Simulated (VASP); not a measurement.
Wanted: the native input for a VASP 6.6.1 run.

```yaml
Task: single point
Functional: r2SCAN
Potentials_or_basis: VASP PAW PBE potentials, release 64 (Cs_sv, H)
Cutoff: 550 eV
k_mesh: 5 × 5 × 3
Occupations: fermi-dirac, width 0.01 eV
Spin: no spin polarisation
Dipole_correction: no
Further_INCAR_settings: ALGO = Normal; EDIFF = 1e-06; NBANDS = 18
```

The system is CsH.

```xyz
4
Lattice="4.3684 0.0000 0.0000 -2.1842 3.7831 0.0000 0.0000 0.0000 7.8478" Properties=species:S:1:pos:R:3 pbc="T T T"
Cs    0.0000    0.0000    0.0000
Cs    0.0000    0.0000    3.9239
H     0.0000    2.5221    1.9619
H     2.1842    1.2610    5.8858
```

These files were run (other wordings do the same):

POSCAR

```
CsH
1.0
    4.3683690847      0.0000000000      0.0000000000
   -2.1841845424      3.7831186005      0.0000000000
    0.0000000000      0.0000000000      7.8477503892
Cs H
2 2
Direct
    0.0000000000      0.0000000000      0.0000000000
    0.0000000000      0.0000000000      0.5000000000
    0.3333333333      0.6666666667      0.2500000000
    0.6666666667      0.3333333333      0.7500000000
```

INCAR.step1

```
SYSTEM = CsH
PREC     = Accurate       ! precision mode
ENCUT    = 550            ! plane-wave cutoff, eV
ISMEAR   = -1             ! smearing method
SIGMA    = 0.01           ! smearing width, eV
LREAL    = .FALSE.        ! projectors in reciprocal space
LASPH    = .TRUE.         ! aspherical terms in the spheres
NELM     = 120            ! most SCF steps
NBANDS   = 18             ! bands
GGA      = PE             ! functional
ALGO     = Normal         ! electronic algorithm
EDIFF    = 1E-5           ! SCF threshold, eV
LWAVE    = .TRUE.         ! write WAVECAR
LCHARG   = .FALSE.        ! write CHGCAR
GGA_COMPAT= .FALSE.
```

INCAR.step2

```
SYSTEM = CsH
PREC     = Accurate       ! precision mode
ENCUT    = 550            ! plane-wave cutoff, eV
EDIFF    = 1E-6           ! SCF threshold, eV
ISMEAR   = -1             ! smearing method
SIGMA    = 0.01           ! smearing width, eV
LREAL    = .FALSE.        ! projectors in reciprocal space
LASPH    = .TRUE.         ! aspherical terms in the spheres
NELM     = 120            ! most SCF steps
ALGO     = Normal         ! electronic algorithm
ISIF     = 2              ! what is computed and relaxed
LWAVE    = .FALSE.        ! write WAVECAR
LCHARG   = .FALSE.        ! write CHGCAR
METAGGA  = R2SCAN         ! meta-GGA
LMIXTAU  = .TRUE.       
NBANDS   = 18             ! bands
ISTART   = 1            
GGA_COMPAT= .FALSE.
```

KPOINTS

```
regular mesh
0
G
  5 5 3
  0 0 0
```

Potentials or basis: VASP PAW PBE potentials, release 64 (Cs_sv, H).

The run is started by

```sh
$ cat potpaw_PBE.64/Cs_sv/POTCAR potpaw_PBE.64/H/POTCAR > POTCAR
$ cp INCAR.step1 INCAR
$ mpirun -np 1 vasp_std > vasp.out
$ cp INCAR.step2 INCAR
$ mpirun -np 1 vasp_std > vasp.out
```

It gave:

| Property | Result |
| --- | --- |
| Pressure | 0.1 GPa |
| Band gap on the k mesh | 2.97 eV (least direct gap 2.99 eV) |

Caveat: the PAW data sets were made with another functional, which shifts forces and pressure a little; spin-orbit coupling is left out, which moves the levels of the heavy elements.

Run time: 3.8 min on 1 thread of Intel Xeon 8481C, on a shared host, peak memory 0.29 GiB.
